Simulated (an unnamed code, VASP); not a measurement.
## Two plane-wave programs on LaAl2N3

Contents of INCAR:

```
SYSTEM = LaAl2N3
  ALGO = Normal
  EDIFF = 1E-6
  EDIFFG = -0.04
  ENCUT = 600
  GGA = PE
  IBRION = 2
  ISIF = 3
  ISMEAR = 0
  LASPH = .TRUE.
  LCHARG = .FALSE.
  LREAL = .FALSE.
  LWAVE = .FALSE.
  NELM = 60
  NSW = 90
  PREC = Accurate
  SIGMA = 0.1
```

The input KPOINTS:

```
k-points
0
G
  6 6 2
  0 0 0
```

The input POSCAR:

```
LaAl2N3
1.0
    3.5009900000      0.0000000000      0.0000000000
   -1.7504950000      3.0319462800      0.0000000000
    0.0000000000      0.0000000000      8.5877800400
La Al N
1 2 3
Direct
    0.0000000000      0.0000000000      0.0000000000
    0.3333333300      0.6666666700      0.6616931600
    0.6666666700      0.3333333300      0.3383068400
    0.0000000000      0.0000000000      0.5000000000
    0.3333333300      0.6666666700      0.1769821900
    0.6666666700      0.3333333300      0.8230178100
```

Input for the unnamed code:

```yaml
crystal:
  lattice:
    - [3.50099, 0.0, 0.0]
    - [-1.750495, 3.03194628, 0.0]
    - [0.0, 0.0, 8.58778004]
  atoms:
    - { symbol: La, position: [0.0, 0.0, 0.0] }
    - { symbol: Al, position: [0.33333333, 0.66666667, 0.66169316] }
    - { symbol: Al, position: [0.66666667, 0.33333333, 0.33830684] }
    - { symbol: "N", position: [0.0, 0.0, 0.5] }
    - { symbol: "N", position: [0.33333333, 0.66666667, 0.17698219] }
    - { symbol: "N", position: [0.66666667, 0.33333333, 0.82301781] }
basis:
  ecutwfc: 420
kpoints:
  mp_grid: { grid: [6, 6, 2] }
hamiltonian:
  xc: pbe
scf:
  occupations: { method: gaussian, width: 0.1 }
  lower_state_search: "off"
output:
  forces: true
  stress: true
  eigenvalues: true
relax:
  adjacent_minimum: "off"
  f_tol: 0.04
  max_steps: 70
  cell: { stress_tol: 0.4 }
```

Change from the starting cell: species swapped into the K3BrCl2 type (P-3m1, No. 164).

Alike in both runs: task relaxation of cell and atoms; functional PBE; k mesh 6 × 6 × 2; occupations gaussian, width 0.1 eV; no spin polarisation.

|  | VASP | unnamed code |
| --- | --- | --- |
| version | VASP 6.6.1 | unnamed code |
| potentials or method | VASP PAW PBE potentials, release 64 (La, Al, N), cutoff 600 eV | scalar-relativistic, plane waves, PAW |
| valence electrons in the cell | 32 | 32 |

|  | VASP | unnamed code | unnamed code less VASP |
| --- | --- | --- | --- |
| gap on the k mesh at the Fermi level, each at its own relaxed structure (eV) | none | none | - |
| relaxed volume (Å³/atom) | 11.37 | 11.39 | +0.013 |
| relaxed cell length with the largest relative difference (Å) | 7.901 | 7.908 | +0.0075 |

A gap of «none» marks a metal or a gap that the smearing closes.

The k mesh is coarse, so the values compare programs but aren't converged. Neither program's run includes spin-orbit coupling. Noted on VASP's run: the volume moved by over 15 %.

Cost of the runs:

- unnamed code: 17 s of wall time on 1 thread of an Intel Xeon Platinum 8488C (Sapphire Rapids), started by `dft run input.yaml --threads 1 --pin off --max-ram 2560MiB --backend cpu --events-out ev --progress --plain --runs-dir out`.

Each run was timed once on a shared host, so it is rough. The unnamed code's time covers its whole relaxation, of 9 steps. The unnamed code was a development build.
